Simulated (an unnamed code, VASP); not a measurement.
**Two plane-wave programs on GaSb**

```
Ga Sb
1.0
     0.00000    3.05561    3.20839
     3.05561    0.00000    3.20839
     3.05561    3.05561    0.00000
Ga Sb
1 1
Direct
  0.00000 0.00000 0.00000
  0.75000 0.75000 0.75000
```

Change from the starting cell: strain +0.000 along x and y, +0.050 along z, atoms carried along.

Alike in both runs: task single point; functional PBEsol; k mesh 18 × 18 × 18; occupations gaussian, width 0.15 eV; no spin polarisation.

```csv
,VASP,unnamed code
version,VASP 6.6.1,unnamed code
potentials or method,"VASP PAW PBE potentials, release 64 (Ga_d, Sb)","scalar-relativistic, plane waves, PAW"
plane-wave cutoff (eV),520,420
valence electrons in the cell,18,28
```

```csv
,VASP,unnamed code,unnamed code less VASP
gap on the k mesh at the Fermi level (eV),none,none,-
pressure (GPa),-2.2,-2.3,-0.08
"traceless stress, the component that is largest in VASP (GPa)",-1.51,-1.51,0.000
```

VASP's potentials were made for PBE, not for PBEsol. A gap of «none» marks a metal or a gap that the smearing closes. VASP's potentials hold 18 valence electrons a cell and the unnamed code's 28, so a difference there can come from the potentials and not from the codes.

Spin-orbit coupling is off throughout.

Time and hardware:

|  | VASP | unnamed code |
| --- | --- | --- |
| wall time | not given | 15 s |
| run on | 1 core | 2 threads |
| processor | Intel Xeon 6975P-C (Granite Rapids) | Intel Xeon 6975P-C (Granite Rapids) |
| launch command | `mpirun -np 1 vasp_std > vasp.out` | `dft run input.yaml --threads 2 --pin off --max-ram 5120MiB --backend cpu --events-out ev --progress --plain --runs-dir out` |

Each run was timed once on a host shared with other jobs, which can slow it. A run may also have computed things that aren't shown. The unnamed code was a development build. These times show the scale of the cost.
